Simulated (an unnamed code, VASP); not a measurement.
## One calculation of Cd, two programs

```
CELL_PARAMETERS angstrom
2.99357 0.00000 0.00000
0.00000 2.99357 0.00000
0.00000 0.00000 2.99357
ATOMIC_POSITIONS crystal
Cd 0.00000 0.00000 0.00000
```

Alike in both runs: functional PBE; k mesh 14 × 14 × 14; occupations fermi-dirac, width 0.05 eV; non-collinear spin, spin-orbit coupling.

The unnamed code relaxed the structure, and its values are those at the end. VASP's run is a single point on that final structure, the one shown.

|  | VASP | unnamed code |
| --- | --- | --- |
| version | VASP 6.6.1 | unnamed code |
| potentials or method | VASP PAW PBE potentials, release 64 (Cd) | PAW with the unnamed code's default frozen-core files, fully relativistic files with spin-orbit coupling |
| plane-wave cutoff (eV) | 520 | 420 |
| valence electrons in the cell | 12 | 20 |

VASP gave:

* pressure (GPa): 0.2

**Question.** Which values does the unnamed code return?

**Answer.** Pressure (GPa): 0.0.

VASP's potentials hold 12 valence electrons a cell and the unnamed code's 20, so a difference there can come from the potentials and not from the codes.

Run times:

|  | unnamed code | VASP |
| --- | --- | --- |
| wall time | 26 s | not given |
| run on | 2 threads | 1 core |
| processor | Arm Neoverse N1 | Intel Xeon Platinum 8488C (Sapphire Rapids) |
| launch command | `dft run input.yaml --threads 2 --pin off --max-ram 6144MiB --backend cpu --events-out ev --progress --plain --runs-dir out` | `mpirun -np 1 vasp_ncl > vasp.out` |

Each run was timed once on a shared host, so it is rough. The unnamed code's time covers its whole relaxation, of 4 steps. The unnamed code was a development build. These times show the scale of the cost.
